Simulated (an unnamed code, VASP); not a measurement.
**HfC: VASP beside the unnamed code**

File INCAR:

```
SYSTEM = HfC
  ALGO = Normal
  EDIFF = 1E-6
  ENCUT = 520
  GGA = PS
  ISIF = 2
  ISMEAR = -1
  LASPH = .TRUE.
  LCHARG = .TRUE.
  LELF = .TRUE.
  LREAL = .FALSE.
  LVHAR = .TRUE.
  LWAVE = .FALSE.
  NBANDS = 14
  NELM = 100
  PREC = Accurate
  SIGMA = 0.05
```

KPOINTS

```
k-points
0
G
  15 15 15
  0 0 0
```

The input POSCAR:

```
HfC
1.0
    0.0000000000      2.3250000000      2.2785000000
    2.3250000000      0.0000000000      2.2785000000
    2.3250000000      2.3250000000      0.0000000000
Hf C
1 1
Direct
    0.5000000000      0.5000000000      0.5000000000
    0.0000000000      0.0000000000      0.0000000000
```

Input for the unnamed code:

```yaml
crystal:
  lattice:
    - [0.0, 2.325, 2.2785]
    - [2.325, 0.0, 2.2785]
    - [2.325, 2.325, 0.0]
  atoms:
    - { symbol: Hf, position: [0.5, 0.5, 0.5] }
    - { symbol: C, position: [0.0, 0.0, 0.0] }
kpoints:
  mp_grid: { grid: [15, 15, 15] }
  band_path:
    path:
      - [0.0, 0.0, 0.0]
      - [0.0, 0.5, 0.5]
      - [0.25, 0.75, 0.5]
      - [0.0, 0.5, 0.0]
      - [0.0, 0.0, 0.0]
      - [0.5, 0.5, 0.0]
      - [0.3801541025, 0.6198458975, 0.0]
      - [-0.3801541025, 0.3801541025, 0.0]
      - [0.0, 0.0, 0.0]
    npoints: 5
scf:
  occupations: { method: fermi_dirac, width: 0.05 }
hamiltonian:
  xc: pbesol
  pseudopotentials: { kind: all_electron, lapw: { basis_error: 0.001 } }
output:
  forces: true
  stress: true
  eigenvalues: true
```

Change from the starting cell: zz strain of -2 %.

Alike in both runs: task single point; functional PBEsol; k mesh 15 × 15 × 15; occupations fermi-dirac, width 0.05 eV; no spin polarisation.

```csv
,VASP,unnamed code
version,VASP 6.6.1,unnamed code
potentials or method,"VASP PAW PBE potentials, release 64 (Hf_pv, C), cutoff 520 eV","all-electron LAPW, scalar-relativistic"
```

```csv
,VASP,unnamed code,unnamed code less VASP
pressure (GPa),-2.1,-1.6,+0.41
"traceless stress, the component that is largest in VASP (GPa)",5.82,5.71,-0.109
```

VASP's potentials were made for PBE, not for PBEsol. The unnamed code ran all-electron here, and VASP with PAW potentials.

Spin-orbit coupling is off throughout.

Run times:

- unnamed code: 71 s of wall time on 1 thread of an Arm Neoverse V2, started by `dft run input.yaml --threads 1 --pin off --max-ram 3072MiB --backend cpu --events-out ev --progress --plain --runs-dir out`.

Each time is that of a single run on a shared host, so it is rough. A time includes anything else that the run computed. The unnamed code was a development build. These times show the scale of the cost.
